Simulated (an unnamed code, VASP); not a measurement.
# GaN in VASP and in the unnamed code

```
Ga N
1.0
     3.15179    0.00000    0.00000
    -1.57589    2.72953    0.00000
     0.00000    0.00000    5.13846
Ga N
2 2
Direct
  0.33333 0.66667 0.00080
  0.66667 0.33333 0.50080
  0.33333 0.66667 0.37720
  0.66667 0.33333 0.87720
```

Alike in both runs: functional LDA; k mesh 12 × 12 × 6; occupations gaussian, width 0.02 eV; no spin polarisation.

The unnamed code relaxed the structure, and its values are those at the end. VASP's run is a single point on that final structure, the one shown.

```csv
,VASP,unnamed code
version,VASP 6.6.1,unnamed code
potentials or method,"VASP PAW LDA potentials, release 64 (Ga_d, N)","scalar-relativistic, plane waves, PAW"
plane-wave cutoff (eV),600,420
valence electrons in the cell,36,36
```

```csv
,VASP,unnamed code,unnamed code less VASP
gap on the k mesh at the Fermi level (eV),2.15,2.13,-0.017
least direct gap on the mesh (eV),2.15,2.13,-0.017
pressure (GPa),1.0,0.0,-0.99
```

LDA's correlation is that of Perdew and Zunger in VASP and of Perdew and Wang (1992) in the unnamed code.

Cost of the runs:

- unnamed code: 20 s of wall time on 4 threads of an Intel Xeon Platinum 8259CL (Skylake/Cascade Lake), started by `dft run input.yaml --threads 4 --pin off --max-ram 8192MiB --backend cpu --events-out ev --progress --plain --runs-dir out`.

Each run was timed once on a shared host, so it is rough. The unnamed code's time covers its whole relaxation, of 10 steps. The unnamed code was a development build.
